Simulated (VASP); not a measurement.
Here is a VASP 6.6.1 calculation.

INCAR

```
SYSTEM = Ga
PREC = Accurate
ENCUT = 520
EDIFF = 1E-6
ISMEAR = 0
SIGMA = 0.1
LREAL = .FALSE.
LASPH = .TRUE.
NELM = 100
ALGO = Normal
ISIF = 2
LWAVE = .FALSE.
LCHARG = .TRUE.
GGA = PE
LELF = .TRUE.
LVHAR = .TRUE.
NBANDS = 34
```

KPOINTS

```
regular mesh
0
G
  8 8 7
  0 0 0
```

File POSCAR:

```
Ga
1.0
    2.3107968683     -3.8729233244      0.0000000000
    2.3107968683      3.8729233244      0.0000000000
    0.0000000000      0.0000000000      4.5463111460
Ga
4
Direct
    0.8442122196      0.1557877804      0.0839449706
    0.6557877804      0.3442122196      0.5839449706
    0.1557877804      0.8442122196      0.9160550294
    0.3442122196      0.6557877804      0.4160550294
```

Potentials or basis: VASP PAW PBE potentials, release 64 (Ga_d).

The run is started by

```console
$ cat potpaw_PBE.64/Ga_d/POTCAR > POTCAR
$ mpirun -np 1 vasp_std > vasp.out
```

Q: What does it give for the largest force?

A: 0.006 eV/Å.

Q: Estimate the pressure.

A: 0.1 GPa.

Q: Predict the band gap on the k mesh.

A: Zero (bands 26 and 27 overlap by 0.88 eV).

Forces in eV/Å, atoms in the order of the input:
```
Ga   0.000  0.005 -0.004
Ga   0.000 -0.005 -0.004
Ga   0.000 -0.005  0.004
Ga   0.000  0.005  0.004
```

The PBE single point behind this (4 atoms in its input) took 4.1 min on one MPI rank of AMD EPYC 7R13 (Zen 3). The host was shared, so the time is rough.
